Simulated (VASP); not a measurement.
A run of VASP 6.6.1:

The input INCAR:

```
SYSTEM = Al3B2W
PREC = Accurate
ENCUT = 500
EDIFF = 1E-6
ISMEAR = 0
SIGMA = 0.1
LREAL = .FALSE.
LASPH = .TRUE.
NELM = 120
ALGO = Normal
ISIF = 2
LWAVE = .FALSE.
LCHARG = .FALSE.
GGA = PE
NBANDS = 24
GGA_COMPAT = .FALSE.
```

Contents of KPOINTS:

```
Automatic mesh
0
G
  6 6 6
  0 0 0
```

POSCAR

```
Al3B2W
1.0
    3.1401820601      0.0000000000      0.0000000000
    0.0000000000      1.6169295732      6.9546652414
    0.0000000000     -1.6169295732      6.9546652414
Al B W
3 2 1
Direct
    0.0000000000      0.1983446987      0.1983446987
    0.5000000000      0.7997339663      0.7997339663
    0.5000000000      0.5869699171      0.5869699171
    0.0000000000      0.0348895425      0.0348895425
    0.5000000000      0.9682830122      0.9682830122
    0.0000000000      0.4117788632      0.4117788632
```

Potentials or basis: VASP PAW PBE potentials, release 64 (Al, B, W_sv).

Command:

```console
$ cat potpaw_PBE.64/Al/POTCAR potpaw_PBE.64/B/POTCAR potpaw_PBE.64/W_sv/POTCAR > POTCAR
$ mpirun -np 1 vasp_std > vasp.out
```

Hardware: 1 thread of Intel Xeon 8481C (shared host).

Task: Estimate the wall time of this run.

Result: Wall time 120 s on 1 thread of Intel Xeon 8481C (shared host), peak memory 0.3 GiB. Counts: scf iterations 14, k points 52.
